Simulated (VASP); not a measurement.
# SiNi3 (P4mm) in VASP: notebook

The runs below take SiNi3 through single point, with PBEsol.

All numbers are computed with VASP 6.6.1; they aren't measurements. Logs are shortened: lines on timing, memory, paths and dates and some standing lists are left out, and cuts for length are marked.

**1. The cell of the first run**

The structure is tetragonal, space group P4mm (No. 99). Conventional cell: a = 3.461 Å, b = 3.461 Å, c = 13.384 Å, α = 90.00°, β = 90.00°, γ = 90.00°. Si (site symmetry 4mm) has 8 Ni at 2.45 Å within 3.2 Å. Within 3.2 Å of Si (site symmetry 4mm) lie 12 Ni at 2.45 Å. Within 3.2 Å of Si (site symmetry 4mm) lie 12 Ni at 2.45 Å. Ni (site symmetry 4mm) has 4 Si at 2.45 Å and 4 Ni at 2.45 Å within 3.2 Å. Within 3.2 Å of Ni (site symmetry 4mm) lie 8 Ni at 2.45 Å and 4 Si at 2.45 Å. Ni (site symmetry 4mm) has 4 Si at 2.45 Å and 8 Ni at 2.45 Å within 3.2 Å. Within 3.2 Å of Ni (site symmetry 2mm) lie 2 Si at 2.45 Å and 6 Ni at 2.45 Å. Within 3.2 Å of Ni (site symmetry 2mm) lie 8 Ni at 2.45 Å and 4 Si at 2.45 Å.

**2. Single point, PBEsol (the distance across one plane changed)**

File INCAR:

```
SYSTEM = SiNi3
ALGO = Fast ; EDIFF = 1E-6
ENCUT = 520 ; GGA = PS
ISIF = 2 ; ISMEAR = 0
LASPH = .True. ; LCHARG = .False.
LREAL = .False. ; LWAVE = .False.
NBANDS = 63 ; NELM = 60
PREC = Accurate ; SIGMA = 0.15
```

File KPOINTS:

```
k-points
0
Gamma
  13 13 5
  0 0 0
```

File POSCAR:

```
SiNi3
1.0
    0.0000000000     -3.4612457362      0.0000000000
    0.0000000000      0.0000000000     -3.4612457362
   13.3837372087      0.0000000000      0.0000000000
Si Ni
3 9
Direct
    0.0000000000      0.0000000000      0.7111804845
    0.0000000000      0.0000000000      0.1939489097
    0.0000000000      0.0000000000      0.4525646971
    0.5000000000      0.5000000000      0.7111804845
    0.5000000000      0.5000000000      0.1939489097
    0.5000000000      0.5000000000      0.4525646971
    0.0000000000      0.5000000000      0.0646410161
    0.0000000000      0.5000000000      0.3232568034
    0.0000000000      0.5000000000      0.5818725908
    0.5000000000      0.0000000000      0.0646410161
    0.5000000000      0.0000000000      0.3232568034
    0.5000000000      0.0000000000      0.5818725908
```

Potentials or basis: VASP PAW PBE potentials, release 64 (Si, Ni).

Run with:

```console
$ cat potpaw_PBE.64/Si/POTCAR potpaw_PBE.64/Ni/POTCAR > POTCAR
$ mpirun -np 1 vasp_std > vasp.out
```

OUTCAR:

```text
SYSTEM = SiNi3
   EDIFF = 1E-6
   ENCUT = 520
   GGA = PS
   ISIF = 2
   ISMEAR = 0
   LASPH = .True.
   LREAL = .False.
   NELM = 60
   PREC = Accurate

 ion  position               nearest neighbor table
   1  0.000  0.000  0.711-   4 2.45   4 2.45   4 2.45   4 2.45   9 2.45  12 2.45  12 2.45   9 2.45

   2  0.000  0.000  0.194-   7 2.45  10 2.45   7 2.45  10 2.45   5 2.45   5 2.45   5 2.45   5 2.45
                             8 2.45  11 2.45  11 2.45   8 2.45
   3  0.000  0.000  0.453-   6 2.45   6 2.45   6 2.45   6 2.45  12 2.45   8 2.45   8 2.45   9 2.45
                             9 2.45  11 2.45  12 2.45  11 2.45
   4  0.500  0.500  0.711-   1 2.45   1 2.45   1 2.45   1 2.45  12 2.45  12 2.45   9 2.45   9 2.45
[... 13 lines left out ...]
  11  0.500  0.000  0.323-   8 2.45   8 2.45   8 2.45   8 2.45   2 2.45   5 2.45   6 2.45   3 2.45
                             2 2.45   3 2.45   5 2.45   6 2.45
  12  0.500  0.000  0.582-   9 2.45   9 2.45   9 2.45   9 2.45   4 2.45   1 2.45   1 2.45   4 2.45
                             6 2.45   3 2.45   6 2.45   3 2.45

  LATTYP: Found a simple tetragonal cell.
 ALAT       =     3.4612457362
 C/A-ratio  =     3.8667399626

  Lattice vectors:

 A1 = (   0.0000000000,  -3.4612457362,   0.0000000000)
 A2 = (   0.0000000000,   0.0000000000,  -3.4612457362)
 A3 = (  13.3837372087,   0.0000000000,   0.0000000000)

Analysis of symmetry for initial positions (statically):
=====================================================================
 Subroutine PRICEL returns:
 Original cell was already a primitive cell.

 Routine SETGRP: Setting up the symmetry group for a
 simple tetragonal supercell.

 Subroutine GETGRP returns: Found  8 space group operations
 (whereof  8 operations were pure point group operations)
 out of a pool of 16 trial point group operations.

The static configuration has the point symmetry C_4v.

Analysis of symmetry for dynamics (positions and initial velocities):
=====================================================================
 Subroutine PRICEL returns:
 Original cell was already a primitive cell.

 Routine SETGRP: Setting up the symmetry group for a
 simple tetragonal supercell.

 Subroutine GETGRP returns: Found  8 space group operations
 (whereof  8 operations were pure point group operations)
 out of a pool of 16 trial point group operations.

The dynamic configuration has the point symmetry C_4v.

 Subroutine INISYM returns: Found  8 space group operations
 (whereof  8 operations are pure point group operations),
 and found     1 'primitive' translations

[... 122 lines left out ...]
   POTIM  = 0.5000    time-step for ionic-motion
   TEBEG  =    0.0;   TEEND  =   0.0 temperature during run
   PSTRESS=    0.0 pullay stress
   NELECT =     102.0000    total number of electrons
   NUPDOWN=      -1.0000    fix difference up-down
   EMIN   =  10.00;   EMAX   =-10.00  energy-range for DOS
   EFERMI =   0.00;   METHOD = LEGACY
   ISMEAR =     0;   SIGMA  =   0.15  broadening in eV -4-tet -1-fermi 0-gaus
   EFERMI_NEDOS =   21; number of points for ismear=-14 and -15
   IALGO  =     68    algorithm
   IMIX   =      4    mixing-type and parameters
     AMIX     =   0.40;   BMIX     =  1.00
     AMIX_MAG =   1.60;   BMIX_MAG =  1.00
  volume/ion in A,a.u.               =      13.36        90.17
  Fermi-wavevector in a.u.,A,eV,Ry     =   1.407972  2.660682 26.972002  1.982386
  Thomas-Fermi vector in A             =   2.530177
   LORBIT       =      0    0 simple, 1 ext, 2 COOP (PROOUT), +10 PAW based schemes
   GGA     = PS    functional components
   LHFCALC =     F    Hartree Fock is set to
   AEXX    =    0.0000 exact exchange contribution
   IVDW    =     0    specifies the selected vdW correction
   LEPSILON=     F    determine dielectric tensor
   LRPA    =     F    only Hartree local field effects (RPA)
 non-spin polarized calculation
 RMM-DIIS sequential band-by-band and
 Gauss-broadening in eV      SIGMA  =   0.15
  energy-cutoff  :      520.00
  volume of cell :      160.34
 maximum number of plane-waves:      4370
 NGX is ok and might be reduce to    28

 number of electron     101.9999943 magnetization

 Free energy of the ion-electron system (eV)
  ---------------------------------------------------
  ext. energy  EPLUGINS =         0.00000000
  ---------------------------------------------------
  free energy    TOTEN  =       -74.73180610 eV

  energy without entropy =      -74.59126703  energy(sigma->0) =      -74.66153656

 E-fermi :   7.6587     XC(G=0): -11.5324

 val. band max:        7.6571233628   @ k =   0.3077   0.0000   0.4000
 cond. band min:       7.6599292549   @ k =   0.0769   0.0769   0.2000
 fundamental gap:      0.0028058921
 Fermi energy:         7.6586627338

 k-point     1 :       0.0000    0.0000    0.0000
  band No.  band energies     occupation
      1      -4.3362      2.00000
      2      -3.4828      2.00000
      3      -2.4546      2.00000
      4       0.5023      2.00000
      5       1.9879      2.00000
      6       2.6368      2.00000
[... 1573 lines left out ...]
     62      11.6998      0.00000
     63      12.3189      0.00000

 [... further k-points ...]
[... 5 lines left out ...]
  --------------------------------------------------------------------------------------
  -------------------------------------------------------------------------------------
  Total       -3.0520523     -4.4733992     -4.4733992     -0.0000000      0.0000000      0.0000000
  in kB      -30.4972228    -44.6998401    -44.6998401     -0.0000000      0.0000000      0.0000000
  external PRESSURE =     -39.9656343 kB  Pullay stress =       0.0000000 kB

 VOLUME and BASIS-vectors are now :
 -----------------------------------------------------------------------------
  energy-cutoff  :      520.00
  volume of cell :      160.34
      direct lattice vectors                 reciprocal lattice vectors
     0.000000000 -3.461245736  0.000000000     0.000000000 -0.288913321  0.000000000
     0.000000000  0.000000000 -3.461245736     0.000000000  0.000000000 -0.288913321
    13.383737209  0.000000000  0.000000000     0.074717546  0.000000000  0.000000000

 POSITION                                       TOTAL-FORCE (eV/Angst)
 -----------------------------------------------------------------------------------
      9.51825      0.00000      0.00000        -0.815063      0.000000      0.000000
      2.59576      0.00000      0.00000        -0.659597      0.000000      0.000000
      6.05701      0.00000      0.00000        -0.261519      0.000000      0.000000
      9.51825     -1.73062     -1.73062         0.580070      0.000000     -0.000000
      2.59576     -1.73062     -1.73062        -0.388369      0.000000      0.000000
      6.05701     -1.73062     -1.73062         0.171179      0.000000     -0.000000
      0.86514      0.00000     -1.73062         0.463010     -0.000000     -0.000000
      4.32638      0.00000     -1.73062        -0.009902     -0.000000     -0.000000
      7.78763      0.00000     -1.73062         0.233541      0.000000      0.000000
      0.86514     -1.73062      0.00000         0.463010      0.000000      0.000000
      4.32638     -1.73062      0.00000        -0.009902      0.000000      0.000000
      7.78763     -1.73062      0.00000         0.233541     -0.000000      0.000000
 -----------------------------------------------------------------------------------
    total drift:                               -0.000655     -0.000000     -0.000000

  FREE ENERGIE OF THE ION-ELECTRON SYSTEM (eV)
  ---------------------------------------------------
  free  energy   TOTEN  =       -74.7318060999 eV

  energy  without entropy=      -74.5912670297  energy(sigma->0) =      -74.66153656
```

Wall time 15 min (1 thread of Intel Xeon 6975P-C (Granite Rapids), shared host); peak memory 0.67 GiB.

What came out:

| Quantity | Value |
| --- | --- |
| Free energy | -74.7318 eV |
| Pressure | -4.0 GPa |
| Largest force | 0.815 eV/Å |
| Band gap on the k mesh | zero (bands 51 and 52 overlap by 0.22 eV) |

Forces in eV/Å, atoms in the order of the input:
```
Si  -0.815  0.000  0.000
Si  -0.660  0.000  0.000
Si  -0.262  0.000  0.000
Ni   0.580  0.000  0.000
Ni  -0.388  0.000  0.000
Ni   0.171  0.000  0.000
Ni   0.463  0.000  0.000
Ni  -0.010  0.000  0.000
Ni   0.234  0.000  0.000
Ni   0.463  0.000  0.000
Ni  -0.010  0.000  0.000
Ni   0.234  0.000  0.000
```

Caveat: the cell differs from its parent crystal (the distance across one plane changed); the cell stands under tension; the PAW data sets were made with another functional, which shifts forces and pressure a little. Spin polarisation is off, so any magnetic state and its effect on volume and gap are missing.

**3. Single point, PBEsol (the distance across one plane changed)**

File INCAR:

```
ALGO     = Fast           # electronic algorithm
EDIFF    = 1E-7           # SCF threshold, eV
ENCUT    = 520            # plane-wave cutoff, eV
GGA      = PS             # functional
ISIF     = 2              # what is computed and relaxed
ISMEAR   = 0              # smearing method
LASPH    = True           # aspherical terms in the spheres
LCHARG   = False          # write CHGCAR
LREAL    = False          # projectors in reciprocal space
LWAVE    = False          # write WAVECAR
NBANDS   = 63             # bands
NELM     = 100            # most SCF steps
PREC     = Accurate       # precision mode
SIGMA    = 0.15           # smearing width, eV
```

File KPOINTS:

```
k-points
0
Gamma
  13 13 5
```

File POSCAR:

```
SiNi3
1.0
    0.0000000000     -3.4612457362      0.0000000000
    0.0000000000      0.0000000000     -3.4612457362
   16.3837372087      0.0000000000      0.0000000000
Si Ni
3 9
Direct
    0.0000000000      0.0000000000      0.5809573598
    0.0000000000      0.0000000000      0.1584352341
    0.0000000000      0.0000000000      0.3696962969
    0.5000000000      0.5000000000      0.5809573598
    0.5000000000      0.5000000000      0.1584352341
    0.5000000000      0.5000000000      0.3696962969
    0.0000000000      0.5000000000      0.0528047027
    0.0000000000      0.5000000000      0.2640657655
    0.0000000000      0.5000000000      0.4753268284
    0.5000000000      0.0000000000      0.0528047027
    0.5000000000      0.0000000000      0.2640657655
    0.5000000000      0.0000000000      0.4753268284
```

Potentials or basis: VASP PAW PBE potentials, release 64 (Si, Ni).

Run with:

```console
$ cat potpaw_PBE.64/Si/POTCAR potpaw_PBE.64/Ni/POTCAR > POTCAR
$ mpirun -np 1 vasp_std > vasp.out
```

Wall time 18 min (1 thread of Intel Xeon 6975P-C (Granite Rapids), shared host); peak memory 0.81 GiB.

The run converged. Its results:

```yaml
Free_energy: -74.6569 eV
Pressure: -3.2 GPa
Largest_force: 0.842 eV/Å
Band_gap_on_the_k_mesh: zero (bands 51 and 52 overlap by 0.12 eV)
```

Forces in eV/Å, atoms in the order of the input:
```
Si  -0.842  0.000  0.000
Si  -0.662  0.000  0.000
Si  -0.263  0.000  0.000
Ni   0.489  0.000  0.000
Ni  -0.377  0.000  0.000
Ni   0.165  0.000  0.000
Ni   0.529  0.000  0.000
Ni  -0.010  0.000  0.000
Ni   0.226  0.000  0.000
Ni   0.529  0.000  0.000
Ni  -0.010  0.000  0.000
Ni   0.226  0.000  0.000
```

Stress tensor (GPa, compression positive):
```
-1.91  0.00  0.00
 0.00 -3.81  0.00
 0.00  0.00 -3.81
```

Levels at points of the mesh, in eV from the Fermi level:
| k point | band 48 | band 49 | band 50 | band 51 | band 52 | band 53 | band 54 | band 55 |
| --- | --- | --- | --- | --- | --- | --- | --- | --- |
| (0.00, 0.00, 0.00) | -0.12 | -0.09 | 0.01 | 0.03 | 0.13 | 0.13 | 0.48 | 1.49 |

Caveat: the cell differs from its parent crystal (the distance across one plane changed); the cell stands under tension; the PAW data sets were made with another functional, which shifts forces and pressure a little. Spin polarisation is off, so any magnetic state and its effect on volume and gap are missing.
